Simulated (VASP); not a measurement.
# SiNi2 (Pnma) in VASP: settings compared, part 3 of 4

VASP 6.6.1.

### Step 5. Relaxation of cell and atoms, RPBE+D4, collinear spin, ferromagnetic start

This run uses another cell than the first one, of 10.87 Å³/atom.

INCAR reads:

```
SYSTEM = SiNi2
PREC     = Accurate       ! precision mode
ENCUT    = 600            ! plane-wave cutoff, eV
EDIFF    = 1E-7           ! SCF threshold, eV
ISMEAR   = -1             ! smearing method
SIGMA    = 0.05           ! smearing width, eV
LREAL    = .False.        ! projectors in reciprocal space
LASPH    = .True.         ! aspherical terms in the spheres
NELM     = 150            ! most SCF steps
ALGO     = Normal         ! electronic algorithm
ISIF     = 3              ! what is computed and relaxed
LWAVE    = .False.        ! write WAVECAR
LCHARG   = .False.        ! write CHGCAR
ISPIN    = 2              ! spin polarisation
MAGMOM   = 1 1 1 1 1 1 1 1 0 0 0 0 ! initial moments
LORBIT   = 11             ! projections on sites
LMAXMIX  = 4              ! l up to which the mixer works
GGA      = RP             ! functional
IVDW     = 13             ! dispersion correction
IBRION   = 2              ! ionic algorithm
NSW      = 60             ! ionic steps
EDIFFG   = -0.01          ! ionic threshold
KPAR     = 4
```

KPOINTS reads:

```
Automatic mesh
0
Gamma
  6 7 4
  0 0 0
```

POSCAR reads:

```
SiNi2
1.0
    4.9900000000      0.0000000000      0.0000000000
    0.0000000000      3.7200000000      0.0000000000
    0.0000000000      0.0000000000      7.0300000000
Ni Si
8 4
Direct
    0.3250000000      0.7500000000      0.9370000000
    0.6750000000      0.2500000000      0.0630000000
    0.1750000000      0.2500000000      0.4370000000
    0.8250000000      0.7500000000      0.5630000000
    0.4580000000      0.7500000000      0.2970000000
    0.5420000000      0.2500000000      0.7030000000
    0.0420000000      0.2500000000      0.7970000000
    0.9580000000      0.7500000000      0.2030000000
    0.7860000000      0.7500000000      0.8860000000
    0.2140000000      0.2500000000      0.1140000000
    0.7140000000      0.2500000000      0.3860000000
    0.2860000000      0.7500000000      0.6140000000
```

Potentials or basis: VASP PAW PBE potentials, release 64 (Ni, Si).

Started as:

```
$ cat potpaw_PBE.64/Ni/POTCAR potpaw_PBE.64/Si/POTCAR > POTCAR
$ mpirun -np 4 vasp_std > vasp.out
```

OUTCAR:

```text
SYSTEM = SiNi2
   PREC = Accurate
   ENCUT = 600
   EDIFF = 1E-7
   ISMEAR = -1
   LREAL = .False.
   LASPH = .True.
   NELM = 150
   ISIF = 3
   ISPIN = 2
   LORBIT = 11
   GGA = RP
   IVDW = 13
   IBRION = 2
   NSW = 60
   EDIFFG = -0.01

 ion  position               nearest neighbor table
   1  0.325  0.750  0.937-  12 2.28  10 2.31  10 2.31   9 2.33   7 2.53   7 2.53   5 2.62   8 2.62
                             2 2.70   2 2.70   6 2.71   6 2.71   9 2.71
   2  0.675  0.250  0.063-  11 2.28   9 2.31   9 2.31  10 2.33   8 2.53   8 2.53   6 2.62   7 2.62
                             1 2.70   1 2.70   5 2.71   5 2.71  10 2.71
   3  0.175  0.250  0.437-  10 2.28  12 2.31  12 2.31  11 2.33   5 2.53   5 2.53   7 2.62   6 2.62
                             4 2.70   4 2.70   8 2.71   8 2.71  11 2.71
   4  0.825  0.750  0.563-   9 2.28  11 2.31  11 2.31  12 2.33   6 2.53   6 2.53   8 2.62   5 2.62
                             3 2.70   3 2.70   7 2.71   7 2.71  12 2.71
   5  0.458  0.750  0.297-  11 2.34  11 2.34  12 2.39   3 2.53   3 2.53  10 2.57  10 2.57   8 2.58
                             8 2.58   1 2.62   4 2.62   2 2.71   2 2.71
   6  0.542  0.250  0.703-  12 2.34  12 2.34  11 2.39   4 2.53   4 2.53   9 2.57   9 2.57   7 2.58
                             7 2.58   2 2.62   3 2.62   1 2.71   1 2.71
   7  0.042  0.250  0.797-   9 2.34   9 2.34  10 2.39   1 2.53   1 2.53  12 2.57  12 2.57   6 2.58
                             6 2.58   3 2.62   2 2.62   4 2.71   4 2.71
   8  0.958  0.750  0.203-  10 2.34  10 2.34   9 2.39   2 2.53   2 2.53  11 2.57  11 2.57   5 2.58
                             5 2.58   4 2.62   1 2.62   3 2.71   3 2.71
   9  0.786  0.750  0.886-   4 2.28   2 2.31   2 2.31   1 2.33   7 2.34   7 2.34   8 2.39   6 2.57
                             6 2.57   1 2.71  12 3.14  12 3.14
  10  0.214  0.250  0.114-   3 2.28   1 2.31   1 2.31   2 2.33   8 2.34   8 2.34   7 2.39   5 2.57
                             5 2.57   2 2.71  11 3.14  11 3.14
  11  0.714  0.250  0.386-   2 2.28   4 2.31   4 2.31   3 2.33   5 2.34   5 2.34   6 2.39   8 2.57
                             8 2.57   3 2.71  10 3.14  10 3.14
  12  0.286  0.750  0.614-   1 2.28   3 2.31   3 2.31   4 2.33   6 2.34   6 2.34   5 2.39   7 2.57
                             7 2.57   4 2.71   9 3.14   9 3.14

  LATTYP: Found a simple orthorhombic cell.
 ALAT       =     3.7200000000
 B/A-ratio  =     1.3413978495
 C/A-ratio  =     1.8897849462

  Lattice vectors:

 A1 = (   0.0000000000,  -3.7200000000,   0.0000000000)
 A2 = (   4.9900000000,   0.0000000000,   0.0000000000)
 A3 = (   0.0000000000,   0.0000000000,   7.0300000000)

Analysis of symmetry for initial positions (statically):
=====================================================================
 Subroutine PRICEL returns:
 Original cell was already a primitive cell.

 Routine SETGRP: Setting up the symmetry group for a
 simple orthorhombic supercell.

 Subroutine GETGRP returns: Found  8 space group operations
[... 467 lines left out ...]
 number of electron      95.9999980 magnetization       0.0000001

 Free energy of the ion-electron system (eV)
  ---------------------------------------------------
  ext. energy  EPLUGINS =         0.00000000
  ---------------------------------------------------
  free energy    TOTEN  =       -66.16108974 eV

  energy without entropy =      -66.11410668  energy(sigma->0) =      -66.13759821

 E-fermi :  11.8614     XC(G=0): -13.0555

 val. band max:       11.8501141046   @ k =   0.3333   0.2857   0.2500
 cond. band min:      11.8619318418   @ k =   0.3333   0.4286   0.2500
 fundamental gap:      0.0118177372
 Fermi energy:        11.8614093914

 spin component 1

 k-point     1 :       0.0000    0.0000    0.0000
  band No.  band energies     occupation
      1      -1.1343      1.00000
      2       1.4729      1.00000
      3       1.5996      1.00000
      4       3.6146      1.00000
      5       5.0643      1.00000
      6       5.5150      1.00000
[... 1501 lines left out ...]
     59      17.3228      0.00000
     60      17.3228      0.00000

 [... further k-points ...]

 spin component 2

 k-point     1 :       0.0000    0.0000    0.0000
  band No.  band energies     occupation
      1      -1.1343      1.00000
      2       1.4729      1.00000
      3       1.5996      1.00000
      4       3.6146      1.00000
      5       5.0643      1.00000
      6       5.5150      1.00000
[... 1501 lines left out ...]
     59      17.3228      0.00000
     60      17.3228      0.00000

 [... further k-points ...]

 [bands above 60 left out]

------------------------ aborting loop because EDIFF is reached ----------------------------------------

  DFT-D4 for vdW energy calculation

  Edisp (eV):  -12.44049
[... 35 lines left out ...]
  FREE ENERGIE OF THE ION-ELECTRON SYSTEM (eV)
  ---------------------------------------------------
  free  energy   TOTEN  =       -78.6015785096 eV

  energy  without entropy=      -78.5545954548  energy(sigma->0) =      -78.57808698

 reached required accuracy - stopping structural energy minimisation

 total charge

# of ion       s       p       d       tot
------------------------------------------
    1        0.492   0.631   8.494   9.618
    2        0.492   0.631   8.494   9.618
    3        0.492   0.631   8.494   9.618
    4        0.492   0.631   8.494   9.618
    5        0.463   0.594   8.478   9.534
    6        0.463   0.594   8.478   9.534
    7        0.463   0.594   8.478   9.534
    8        0.463   0.594   8.478   9.534
    9        0.729   0.913   0.000   1.642
   10        0.729   0.913   0.000   1.642
   11        0.729   0.913   0.000   1.642
   12        0.729   0.913   0.000   1.642
--------------------------------------------------
tot          6.739   8.550  67.887  83.176

 magnetization (x)

# of ion       s       p       d       tot
------------------------------------------
    1        0.000  -0.000   0.000   0.000
    2        0.000  -0.000   0.000   0.000
    3        0.000  -0.000   0.000   0.000
    4        0.000  -0.000   0.000   0.000
    5        0.000   0.000   0.000   0.000
    6        0.000   0.000   0.000   0.000
    7        0.000   0.000   0.000   0.000
    8        0.000   0.000   0.000   0.000
    9       -0.000   0.000   0.000   0.000
   10       -0.000   0.000   0.000   0.000
   11       -0.000   0.000   0.000   0.000
   12       -0.000   0.000   0.000   0.000
--------------------------------------------------
tot          0.000   0.000   0.000   0.000
```

OSZICAR:

```text
N       E                     dE             d eps       ncg     rms          rms(c)
DAV:   1     0.799851076964E+03    0.79985E+03   -0.45353E+04 11712   0.229E+03
[... 190 lines left out ...]
DAV:   2    -0.661613237351E+02    0.88380E-05   -0.30716E-03 13164   0.605E-01    0.110E-01
DAV:   3    -0.661610976490E+02    0.22609E-03   -0.86987E-04 12898   0.350E-01    0.285E-02
DAV:   4    -0.661611079905E+02   -0.10342E-04   -0.89106E-05 15388   0.199E-01    0.463E-02
DAV:   5    -0.661610907548E+02    0.17236E-04   -0.33961E-05 15022   0.157E-01    0.889E-03
DAV:   6    -0.661610901658E+02    0.58902E-06   -0.57776E-06 14238   0.198E-02    0.398E-03
DAV:   7    -0.661610898230E+02    0.34273E-06   -0.48159E-07 12684   0.867E-03    0.254E-03
DAV:   8    -0.661610897373E+02    0.85769E-07   -0.31433E-07  8184   0.101E-02
  15 F= -.78601579E+02 E0= -.78578087E+02  d E =-.736477E-04  mag=     0.0000
```

CONTCAR:

```text
SiNi2
   1.00000000000000
     4.8798778479839413   -0.0000000000000000    0.0000000000000000
    -0.0000000000000000    3.6980496686146354    0.0000000000000000
     0.0000000000000000    0.0000000000000000    6.9906185117658364
  Ni              Si
     8     4
Direct
     0.3280294943001880    0.7500000000000000    0.9395975771732289
     0.6719705056998120    0.2500000000000000    0.0604024228267710
     0.1719705056998120    0.2500000000000000    0.4395975771732289
     0.8280294943001880    0.7500000000000000    0.5604024228267711
     0.4561284809265647    0.7500000000000000    0.2913006604314545
     0.5438715190734356    0.2500000000000000    0.7086993395685453
     0.0438715190734354    0.2500000000000000    0.7913006604314547
     0.9561284809265644    0.7500000000000000    0.2086993395685455
     0.7942564539105884    0.7500000000000000    0.8871404892900907
     0.2057435460894117    0.2500000000000000    0.1128595107099093
     0.7057435460894116    0.2500000000000000    0.3871404892900906
     0.2942564539105882    0.7500000000000000    0.6128595107099093

  0.00000000E+00  0.00000000E+00  0.00000000E+00
  0.00000000E+00  0.00000000E+00  0.00000000E+00
  0.00000000E+00  0.00000000E+00  0.00000000E+00
  0.00000000E+00  0.00000000E+00  0.00000000E+00
  0.00000000E+00  0.00000000E+00  0.00000000E+00
  0.00000000E+00  0.00000000E+00  0.00000000E+00
  0.00000000E+00  0.00000000E+00  0.00000000E+00
  0.00000000E+00  0.00000000E+00  0.00000000E+00
  0.00000000E+00  0.00000000E+00  0.00000000E+00
  0.00000000E+00  0.00000000E+00  0.00000000E+00
  0.00000000E+00  0.00000000E+00  0.00000000E+00
  0.00000000E+00  0.00000000E+00  0.00000000E+00
```

Run time: 63 min. Hardware: 4 MPI ranks of Intel Xeon 6975P-C (Granite Rapids), shared host; peak memory 0.75 GiB.

Results:

```
Free energy                                           : -78.6016 eV
Relaxed volume                                        : 10.51 Å³/atom
Relaxed cell                                          : a = 4.880 Å, b = 3.698 Å, c = 6.991 Å, α = 90.00°, β = 90.00°, γ = 90.00°
Space group after relaxing (to 0.1 Å)                 : Pnma (No. 62)
Energy gained by relaxing                             : 10.4 meV/atom
Ionic steps                                           : 15
Pressure after relaxing                               : 0.0 GPa
Largest force after relaxing                          : 0.006 eV/Å
Band gap on the k mesh                                : zero (filled and empty bands overlap)
Net moment                                            : 0.00 μB per cell
Valence electrons inside the program's atomic spheres : Ni 9.62, 9.53 (each value once); Si 1.64
Dispersion energy per atom                            : -1.037 eV
```

Forces on the atoms (eV/Å):
```
Ni   0.006  0.000 -0.001
Ni  -0.006  0.000  0.001
Ni  -0.006  0.000 -0.001
Ni   0.006  0.000  0.001
Ni   0.002  0.000 -0.002
Ni  -0.002  0.000  0.002
Ni  -0.002  0.000 -0.002
Ni   0.002  0.000  0.002
Si  -0.001  0.000  0.005
Si   0.001  0.000 -0.005
Si   0.001  0.000  0.005
Si  -0.001  0.000 -0.005
```

Stress tensor (GPa, compression positive):
```
 0.06  0.00  0.00
 0.00 -0.10  0.00
 0.00  0.00 -0.03
```

The path:
| step | energy change (eV) | largest force (eV/Å) | pressure (GPa) | volume (Å³) |
| --- | --- | --- | --- | --- |
| 1 | 0.0000 | 0.3723 | -6.11 | 130.50 |
| 2 | -0.0181 | 0.2285 | 7.41 | 122.82 |
| 3 | -0.0930 | 0.2396 | 0.58 | 126.35 |
| 4 | -0.1093 | 0.1458 | 0.17 | 126.46 |
| 5 | -0.1111 | 0.1808 | 0.02 | 126.51 |
| 6 | -0.1167 | 0.1014 | -0.22 | 126.56 |
| 7 | -0.1187 | 0.0736 | -0.52 | 126.64 |
| 8 | -0.1221 | 0.0620 | 0.27 | 126.11 |
| 9 | -0.1223 | 0.0625 | 0.57 | 125.93 |
| 10 | -0.1247 | 0.0317 | -0.10 | 126.22 |
| 11 | -0.1247 | 0.0320 | -0.12 | 126.22 |
| 12 | -0.1251 | 0.0142 | 0.06 | 126.11 |
| 13 | -0.1251 | 0.0073 | 0.14 | 126.07 |
| 14 | -0.1252 | 0.0074 | -0.11 | 126.20 |
| 15 | -0.1252 | 0.0056 | -0.02 | 126.15 |

Final structure:
```xyz
12
Lattice="4.8799 0.0000 0.0000 0.0000 3.6980 0.0000 0.0000 0.0000 6.9906" Properties=species:S:1:pos:R:3 pbc="T T T"
Ni    1.6007    2.7735    6.5684
Ni    3.2791    0.9245    0.4223
Ni    0.8392    0.9245    3.0731
Ni    4.0407    2.7735    3.9176
Ni    2.2259    2.7735    2.0364
Ni    2.6540    0.9245    4.9542
Ni    0.2141    0.9245    5.5317
Ni    4.6658    2.7735    1.4589
Si    3.8759    2.7735    6.2017
Si    1.0040    0.9245    0.7890
Si    3.4439    0.9245    2.7064
Si    1.4359    2.7735    4.2843
```

Caveat: the dispersion term is far too large for a dense solid, which distorts pressure and volume; the moments typed at the start vanished in this run; the PAW data sets were made with another functional, which shifts forces and pressure a little.

(Part 3 of 4 ends here.)
